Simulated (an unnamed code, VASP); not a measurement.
# One calculation of CaO, two programs

POSCAR

```
CaO
1.0
    0.0000000000      2.3974236343      2.3974236343
    2.3974236343      0.0000000000      2.3974236343
    2.3974236343      2.3974236343      0.0000000000
Ca O
1 1
Direct
    0.5000000000      0.5000000000      0.5000000000
    0.0000000000      0.0000000000      0.0000000000
```

INCAR.step1

```
PREC = Accurate ; ENCUT = 1480
ISMEAR = 0 ; SIGMA = 0.05
LREAL = F ; LASPH = T
NELM = 120 ; NBANDS = 15
GGA = PE ; ALGO = Normal
EDIFF = 1E-5 ; LWAVE = T
LCHARG = F ; GGA_COMPAT = F
```

The input INCAR.step2:

```
PREC = Accurate ; ENCUT = 1480
EDIFF = 1E-6 ; ISMEAR = 0
SIGMA = 0.05 ; LREAL = F
LASPH = T ; NELM = 120
ALGO = Normal ; ISIF = 2
LWAVE = F ; LCHARG = F
METAGGA = R2SCAN ; LMIXTAU = T
NBANDS = 15 ; ISTART = 1
GGA_COMPAT = F
```

File KPOINTS:

```
regular mesh
0
Gamma
  8 8 8
```

Input for the unnamed code:

```yaml
crystal:
  lattice:
    - [0.0, 2.3974236343, 2.3974236343]
    - [2.3974236343, 0.0, 2.3974236343]
    - [2.3974236343, 2.3974236343, 0.0]
  atoms:
    - { symbol: Ca, position: [0.5, 0.5, 0.5] }
    - { symbol: O, position: [0.0, 0.0, 0.0] }
basis:
  ecutwfc: 500
  ecutrho_ratio: 4
  xc_grid: 4
kpoints:
  mp_grid: { grid: [8, 8, 8] }
hamiltonian:
  xc: r2scan
scf:
  occupations: { method: gaussian, width: 0.05 }
output:
  forces: true
  stress: true
```

Alike in both runs: task single point; functional r2SCAN; k mesh 8 × 8 × 8; occupations gaussian, width 0.05 eV; no spin polarisation.

|  | VASP | unnamed code |
| --- | --- | --- |
| version | VASP 6.6.1 | unnamed code |
| potentials or method | VASP PAW PBE potentials, release 64 (Ca_sv, O_h) | scalar-relativistic, plane waves, PAW |
| plane-wave cutoff (eV) | 1480 | 500 |
| valence electrons in the cell | 16 | 16 |

The unnamed code gave:

* pressure (GPa): 0.0

Question: What did VASP give for the same quantities?

Answer: Pressure (GPa): 1.0.

VASP's potentials were made for PBE, not for r2SCAN.

How long it took:

- unnamed code: 2.3 s of wall time on 2 threads of an Arm Neoverse V1, started by `dft run input.yaml --threads 2 --pin off --max-ram 2662MiB --backend cpu --events-out ev --progress --plain --runs-dir out`.

Each run was timed once on a host shared with other jobs, which can slow it. A time includes anything else that the run computed. The unnamed code was a development build. These times show the scale of the cost.
